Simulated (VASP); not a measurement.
# Fe (Im-3m) in VASP: a series of runs

The runs below take Fe through single point, with PBE.

Everything below comes from runs of VASP 6.6.1. Logs are shortened: lines on timing, memory, paths and dates and some standing lists are left out, and cuts for length are marked.

## (1) The cell of the first run

It takes space group Im-3m (No. 229, cubic). The conventional cell has a = 2.831 Å, b = 2.831 Å, c = 2.831 Å, α = 90.00°, β = 90.00°, γ = 90.00°. Fe (site symmetry m-3m) has 14 Fe at 2.45 to 2.83 Å within 3.2 Å.

## (2) Single point, PBE

INCAR

```
SYSTEM = Fe
PREC = Accurate
ENCUT = 520
EDIFF = 1E-7
ISMEAR = 0
SIGMA = 0.05
LREAL = .False.
LASPH = .True.
NELM = 100
ALGO = Normal
ISIF = 2
LWAVE = .False.
LCHARG = .False.
GGA = PE
NBANDS = 10
```

KPOINTS

```
Automatic mesh
0
Gamma
  22 22 22
  0 0 0
```

POSCAR

```
Fe
1.0
   -1.4155932729      1.4155932729      1.4155932729
    1.4155932729     -1.4155932729      1.4155932729
    1.4155932729      1.4155932729     -1.4155932729
Fe
1
Direct
    0.0000000000      0.0000000000      0.0000000000
```

Potentials or basis: VASP PAW PBE potentials, release 64 (Fe).

On the command line:

```bash
$ cat potpaw_PBE.64/Fe/POTCAR > POTCAR
$ mpirun -np 1 vasp_std > vasp.out
```

OUTCAR:

```text
SYSTEM = Fe
   PREC = Accurate
   ENCUT = 520
   EDIFF = 1E-7
   ISMEAR = 0
   LREAL = .False.
   LASPH = .True.
   NELM = 100
   ISIF = 2
   GGA = PE

 ion  position               nearest neighbor table
   1  0.000  0.000  0.000-

  LATTYP: Found a body centered cubic cell.
 ALAT       =     2.8311865458

  Lattice vectors:

 A1 = (  -1.4155932729,   1.4155932729,   1.4155932729)
 A2 = (   1.4155932729,  -1.4155932729,   1.4155932729)
 A3 = (   1.4155932729,   1.4155932729,  -1.4155932729)

Analysis of symmetry for initial positions (statically):
=====================================================================
 Subroutine PRICEL returns:
 Original cell was already a primitive cell.

 Routine SETGRP: Setting up the symmetry group for a
 body centered cubic supercell.

 Subroutine GETGRP returns: Found 48 space group operations
 (whereof 48 operations were pure point group operations)
 out of a pool of 48 trial point group operations.

The static configuration has the point symmetry O_h .

Analysis of symmetry for dynamics (positions and initial velocities):
=====================================================================
 Subroutine PRICEL returns:
 Original cell was already a primitive cell.

 Routine SETGRP: Setting up the symmetry group for a
 body centered cubic supercell.

 Subroutine GETGRP returns: Found 48 space group operations
 (whereof 48 operations were pure point group operations)
 out of a pool of 48 trial point group operations.

The dynamic configuration has the point symmetry O_h .

 Subroutine INISYM returns: Found 48 space group operations
 (whereof 48 operations are pure point group operations),
 and found     1 'primitive' translations

----------------------------------------------------------------------------------------

                                     Primitive cell

  volume of cell :      11.3469

  direct lattice vectors                    reciprocal lattice vectors
    -1.415593273  1.415593273  1.415593273     0.000000000  0.353208799  0.353208799
     1.415593273 -1.415593273  1.415593273     0.353208799  0.000000000  0.353208799
     1.415593273  1.415593273 -1.415593273     0.353208799  0.353208799  0.000000000

  length of vectors
     2.451879472  2.451879472  2.451879472     0.499512674  0.499512674  0.499512674

  position of ions in fractional coordinates (direct lattice)
     0.000000000  0.000000000  0.000000000

  ion indices of the primitive-cell ions
   primitive index   ion index
                 1           1

----------------------------------------------------------------------------------------

 KPOINTS: Automatic mesh

Automatic generation of k-mesh.
 Grid dimensions read from file:
 generate k-points for:   22   22   22

 Generating k-lattice:

  Cartesian coordinates                     Fractional coordinates (reciprocal lattice)
     0.000000000  0.016054945  0.016054945     0.045454545  0.000000000  0.000000000
     0.016054945  0.000000000  0.016054945     0.000000000  0.045454545  0.000000000
     0.016054945  0.016054945  0.000000000     0.000000000  0.000000000  0.045454545

  Length of vectors
     0.022705122  0.022705122  0.022705122

  Shift w.r.t. Gamma in fractional coordinates (k-lattice)
     0.000000000  0.000000000  0.000000000

 Subroutine IBZKPT returns following result:
 ===========================================

 Found    328 irreducible k-points:

 Following reciprocal coordinates:
            Coordinates               Weight
  0.000000  0.000000  0.000000      1.000000
  0.045455  0.000000  0.000000     12.000000
  0.090909  0.000000  0.000000     12.000000
  0.136364  0.000000  0.000000     12.000000
  0.181818  0.000000  0.000000     12.000000
  0.227273  0.000000  0.000000     12.000000
[... 16 lines left out ...]
  0.090909  0.090909  0.000000     24.000000
  0.136364  0.090909  0.000000     48.000000
 [... further k-points ...]
   k-points           NKPTS =    328   k-points in BZ     NKDIM =    328   number of bands    NBANDS=     10
   number of dos      NEDOS =    301   number of ions     NIONS =      1
   total plane-waves  NPLWV =   5832
   dimension x,y,z NGX =    18 NGY =   18 NGZ =   18
   dimension x,y,z NGXF=    36 NGYF=   36 NGZF=   36
   ions per type =               1
   NGX,Y,Z   is equivalent  to a cutoff of  12.20, 12.20, 12.20 a.u.
   NGXF,Y,Z  is equivalent  to a cutoff of  24.41, 24.41, 24.41 a.u.
 SYSTEM =  Fe
   PREC   = accura    normal or accurate (medium, high low for compatibility)
   ISTART =      0    job   : 0-new  1-cont  2-samecut
   ICHARG =      2    charge: 1-file 2-atom 10-const
   ISPIN  =      1    spin polarized calculation?
   LNONCOLLINEAR =      F non collinear calculations
   LSORBIT =      F    spin-orbit coupling
   LASPH  =      T    aspherical Exc in radial PAW
   ENCUT  =  520.0 eV  38.22 Ry    6.18 a.u.   4.56  4.56  4.56*2*pi/ulx,y,z
   NELM   =    100;   NELMIN=  2; NELMDL= -5     # of ELM steps
   EDIFF  = 0.1E-06   stopping-criterion for ELM
   LREAL  =      F    real-space projection
   EDIFFG = 0.1E-05   stopping-criterion for IOM
   NSW    =      0    number of steps for IOM
   IBRION =     -1    ionic relax: 0-MD 1-quasi-New 2-CG
   NFREE  =      0    steps in history (QN), initial steepest desc. (CG)
   ISIF   =      2    stress and relaxation
   ISYM   =      2    0-nonsym 1-usesym 2-fastsym
   POTIM  = 0.5000    time-step for ionic-motion
   TEBEG  =    0.0;   TEEND  =   0.0 temperature during run
   PSTRESS=    0.0 pullay stress
   NELECT =       8.0000    total number of electrons
   NUPDOWN=      -1.0000    fix difference up-down
   EMIN   =  10.00;   EMAX   =-10.00  energy-range for DOS
   EFERMI =   0.00;   METHOD = LEGACY
   ISMEAR =     0;   SIGMA  =   0.05  broadening in eV -4-tet -1-fermi 0-gaus
   EFERMI_NEDOS =   21; number of points for ismear=-14 and -15
   IALGO  =     38    algorithm
   IMIX   =      4    mixing-type and parameters
     AMIX     =   0.40;   BMIX     =  1.00
     AMIX_MAG =   1.60;   BMIX_MAG =  1.00
  volume/ion in A,a.u.               =      11.35        76.57
  Fermi-wavevector in a.u.,A,eV,Ry     =   1.457068  2.753458 28.885791  2.123046
  Thomas-Fermi vector in A             =   2.573912
   LORBIT       =      0    0 simple, 1 ext, 2 COOP (PROOUT), +10 PAW based schemes
   GGA     = PE    functional components
   LHFCALC =     F    Hartree Fock is set to
   AEXX    =    0.0000 exact exchange contribution
   IVDW    =     0    specifies the selected vdW correction
   LEPSILON=     F    determine dielectric tensor
   LRPA    =     F    only Hartree local field effects (RPA)
 non-spin polarized calculation
 Gauss-broadening in eV      SIGMA  =   0.05
  energy-cutoff  :      520.00
  volume of cell :       11.35
 maximum number of plane-waves:       321
   NGX =  9   NGY =  9   NGZ =  9

 number of electron       8.0000009 magnetization

 Free energy of the ion-electron system (eV)
  ---------------------------------------------------
  ext. energy  EPLUGINS =         0.00000000
  ---------------------------------------------------
  free energy    TOTEN  =        -7.71287429 eV

  energy without entropy =       -7.70830323  energy(sigma->0) =       -7.71058876

 E-fermi :   5.8886     XC(G=0): -13.1693

 val. band max:        5.8862212378   @ k =   0.1364   0.0455   0.0000
 cond. band min:       5.8903690821   @ k =   0.1818   0.0455   0.0455
 fundamental gap:      0.0041478443
 Fermi energy:         5.8886268988

 k-point     1 :       0.0000    0.0000    0.0000
  band No.  band energies     occupation
      1      -2.5411      2.00000
      2       4.2826      2.00000
      3       4.2826      2.00000
      4       4.2826      2.00000
      5       5.8437      1.79576
      6       5.8437      1.79574
      7      30.7586      0.00000
      8      30.7586      0.00000
      9      30.7586      0.00000
     10      36.0057      0.00000

 k-point     2 :       0.0455    0.0000    0.0000
  band No.  band energies     occupation
      1      -2.4550      2.00000
      2       4.2573      2.00000
      3       4.2801      2.00000
      4       4.3303      2.00000
      5       5.8169      1.95751
      6       5.8457      1.77516
      7      30.2001      0.00000
      8      30.6469      0.00000
      9      30.7082      0.00000
     10      35.6340      0.00000

 k-point     3 :       0.0909    0.0000    0.0000
  band No.  band energies     occupation
      1      -2.2000      2.00000
      2       4.1840      2.00000
      3       4.2680      2.00000
      4       4.4711      2.00000
      5       5.7472      1.99994
      6       5.8520      1.69941
      7      28.8257      0.00000
      8      30.2537      0.00000
      9      30.5735      0.00000
     10      35.1701      0.00000

 k-point     4 :       0.1364    0.0000    0.0000
  band No.  band energies     occupation
      1      -1.7862      2.00000
      2       4.0698      2.00000
      3       4.2348      2.00000
      4       4.6981      2.00000
      5       5.6640      2.00000
      6       5.8636      1.52131
      7      27.0267      0.00000
      8      29.5336      0.00000
      9      30.3917      0.00000
     10      33.9156      0.00000
[... 222 lines left out ...]
 k-point    22 :       0.4545    0.0455   -0.0000
  band No.  band energies     occupation
      1       1.4848      2.00000
      2       3.1401      2.00000
      3       5.6931      2.00000
      4       5.8219      1.94104
      5       6.3738      0.00000
      6       7.3975      0.00000
      7      13.8374      0.00000
      8      23.9137      0.00000
      9      25.9554      0.00000
     10      29.9389      0.00000

 k-point    23 :       0.0909    0.0909    0.0000
  band No.  band energies     occupation
      1      -1.5436      2.00000
      2       4.0588      2.00000
      3       4.1292      2.00000
      4       4.8629      2.00000
      5       5.6002      2.00000
      6       5.8947      0.86311
      7      26.6906      0.00000
      8      27.8735      0.00000
      9      31.1143      0.00000
     10      32.2886      0.00000

 k-point    24 :       0.1364    0.0909    0.0000
  band No.  band energies     occupation
      1      -1.0012      2.00000
      2       3.9296      2.00000
      3       4.0396      2.00000
      4       5.1809      2.00000
      5       5.5341      2.00000
      6       5.9320      0.21961
      7      25.0151      0.00000
      8      26.6964      0.00000
      9      30.7859      0.00000
     10      31.2517      0.00000

 [... further k-points ...]

------------------------ aborting loop because EDIFF is reached ----------------------------------------

  FORCE on cell =-STRESS in cart. coord.  units (eV):
  Direction    XX          YY          ZZ          XY          YZ          ZX
  --------------------------------------------------------------------------------------
  -------------------------------------------------------------------------------------
  Total       -1.2730791     -1.2730791     -1.2730791      0.0000000      0.0000000      0.0000000
  in kB     -179.7589399   -179.7589399   -179.7589399      0.0000000      0.0000000      0.0000000
  external PRESSURE =    -179.7589399 kB  Pullay stress =       0.0000000 kB

 VOLUME and BASIS-vectors are now :
 -----------------------------------------------------------------------------
  energy-cutoff  :      520.00
  volume of cell :       11.35
      direct lattice vectors                 reciprocal lattice vectors
    -1.415593273  1.415593273  1.415593273     0.000000000  0.353208799  0.353208799
     1.415593273 -1.415593273  1.415593273     0.353208799  0.000000000  0.353208799
     1.415593273  1.415593273 -1.415593273     0.353208799  0.353208799  0.000000000

 POSITION                                       TOTAL-FORCE (eV/Angst)
 -----------------------------------------------------------------------------------
      0.00000      0.00000      0.00000        -0.000000      0.000000     -0.000000
 -----------------------------------------------------------------------------------
    total drift:                                0.000000     -0.000000      0.000000

  FREE ENERGIE OF THE ION-ELECTRON SYSTEM (eV)
  ---------------------------------------------------
  free  energy   TOTEN  =        -7.7128742865 eV

  energy  without entropy=       -7.7083032285  energy(sigma->0) =       -7.71058876
```

Wall time 19 s (1 thread of AMD EPYC 7R13 (Zen 3), shared host); peak memory 0.12 GiB.

Results:

```
Free energy            : -7.7129 eV
Pressure               : -18.0 GPa
Band gap on the k mesh : zero (bands 4 and 5 overlap by 1.87 eV)
```

Caveat: the cell stands under tension; the run has no spin polarisation. Spin polarisation is off, so any magnetic state and its effect on volume and gap are missing.

## (3) Single point, PBE, collinear spin, ferromagnetic start

This run uses another cell than the first one: it holds 2 atoms, not 1.

INCAR

```
PREC = Accurate
ENCUT = 520
EDIFF = 1E-6
ISMEAR = 0
SIGMA = 0.05
LREAL = F
LASPH = T
NELM = 150
ALGO = Normal
ISIF = 2
LWAVE = F
LCHARG = T
ISPIN = 2
MAGMOM = 2.5 2.5
LORBIT = 11
LMAXMIX = 4
GGA = PE
LELF = T
LVHAR = T
NBANDS = 19
```

KPOINTS

```
regular mesh
0
Gamma
  12 12 12
```

POSCAR

```
Fe
1.0
    2.8311865458      0.0000000000      0.0000000000
    0.0000000000      2.8311865458      0.0000000000
    0.0000000000      0.0000000000      2.8311865458
Fe
2
Direct
    0.0000000000      0.0000000000      0.0000000000
    0.5000000000      0.5000000000      0.5000000000
```

Potentials or basis: VASP PAW PBE potentials, release 64 (Fe).

On the command line:

```bash
$ cat potpaw_PBE.64/Fe/POTCAR > POTCAR
$ mpirun -np 1 vasp_std > vasp.out
```

Wall time 53 s (1 thread of AMD EPYC 7R13 (Zen 3), shared host); peak memory 0.15 GiB.

The run converged. Its results:

* Free energy: -16.4872 eV
* Pressure: -0.6 GPa
* Net moment: 4.32 μB per cell
* Site moments: Fe +2.16 μB
* Valence electrons inside the program's atomic spheres: Fe 7.27

Levels at points of the mesh, in eV from the Fermi level:
Spin up:
```
           k point  band 6  band 7  band 8  band 9  band 10  band 11  band 12  band 13  band 14  band 15
(0.00, 0.00, 0.00)   -2.31   -1.10   -1.10    0.11     0.11     0.11     9.94     9.94     9.94    15.65
(0.50, 0.00, 0.00)   -1.86   -1.86   -1.86   -1.12    -1.12     0.21     0.21    17.10    17.10    17.10
(0.50, 0.50, 0.00)   -1.03   -0.91   -0.91    0.38     0.38     0.51     0.51     7.36     7.36    18.37
(0.50, 0.50, 0.50)   -3.24   -0.88   -0.88   -0.88    -0.88     8.64     8.64     8.64     8.64     8.64
```
Spin down:
```csv
k point,band 2,band 3,band 4,band 5,band 6,band 7,band 8,band 9,band 10,band 11
"(0.00, 0.00, 0.00)",-3.06,-3.06,-0.43,-0.43,-0.43,1.63,1.63,2.26,2.26,2.26
"(0.50, 0.00, 0.00)",-4.08,-0.80,-0.80,-0.05,-0.05,-0.05,-0.05,0.88,0.88,2.55
"(0.50, 0.50, 0.00)",-3.67,-1.71,-1.71,0.61,0.61,1.48,1.48,1.89,1.89,2.56
"(0.50, 0.50, 0.50)",-1.87,-1.87,-1.87,-1.87,-1.87,1.93,1.93,1.93,1.93,9.50
```
